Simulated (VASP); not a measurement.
# MgO2: single point with r2SCAN

The system is MgO2.

```xyz
3
Lattice="1.5785 0.9113 3.4619 -1.5785 0.9113 3.4619 0.0000 -1.8227 3.4619" Properties=species:S:1:pos:R:3 pbc="T T T"
Mg    0.0000    0.0000    0.0000
O     0.0000    0.0000    4.4568
O     0.0000    0.0000    5.9291
```

| Item | Value |
| --- | --- |
| Program | VASP 6.6.1 |
| Task | single point |
| Functional | r2SCAN |
| Potentials or basis | VASP PAW PBE potentials, release 64 (Mg, O) |
| Cutoff | 660 eV |
| k mesh | 12 × 12 × 12 |
| Occupations | gaussian, width 0.05 eV |
| Spin | no spin polarisation |
| Dipole correction | no |
| Further INCAR settings | ALGO = Normal; EDIFF = 1e-06; NBANDS = 14 |

The pressure is -0.6 GPa. The largest force is 0.268 eV/Å and the band gap on the k mesh is 3.13 eV.

Forces in eV/Å, atoms in the order of the input:
```
Mg   0.000  0.000  0.000
O    0.000  0.000 -0.268
O    0.000  0.000  0.268
```

Stress tensor (GPa, compression positive):
```
-1.38  0.00  0.00
 0.00 -1.38  0.00
 0.00  0.00  1.03
```

Levels at points of the mesh, in eV from the valence-band top:
| k point | band 4 | band 5 | band 6 | band 7 | band 8 | band 9 | band 10 | band 11 |
| --- | --- | --- | --- | --- | --- | --- | --- | --- |
| (0.00, 0.00, 0.00) | -3.58 | -3.58 | -0.86 | -0.86 | 5.50 | 5.82 | 13.45 | 15.42 |
| (0.50, 0.00, 0.00) | -6.39 | -3.95 | -1.32 | -1.21 | 5.08 | 9.61 | 11.60 | 13.90 |
| (0.50, 0.50, 0.00) | -5.73 | -4.63 | -2.22 | -0.17 | 4.39 | 8.75 | 12.24 | 13.91 |
| (0.50, 0.50, 0.50) | -4.13 | -4.13 | 0.00 | 0.00 | 3.13 | 5.78 | 10.83 | 15.56 |

Wall time 8.1 min on 1 thread of Intel Xeon 8259CL (shared host), peak memory 0.29 GiB.

Caveat: the PAW data sets were made with another functional, which shifts forces and pressure a little. A k mesh can miss the band edges.
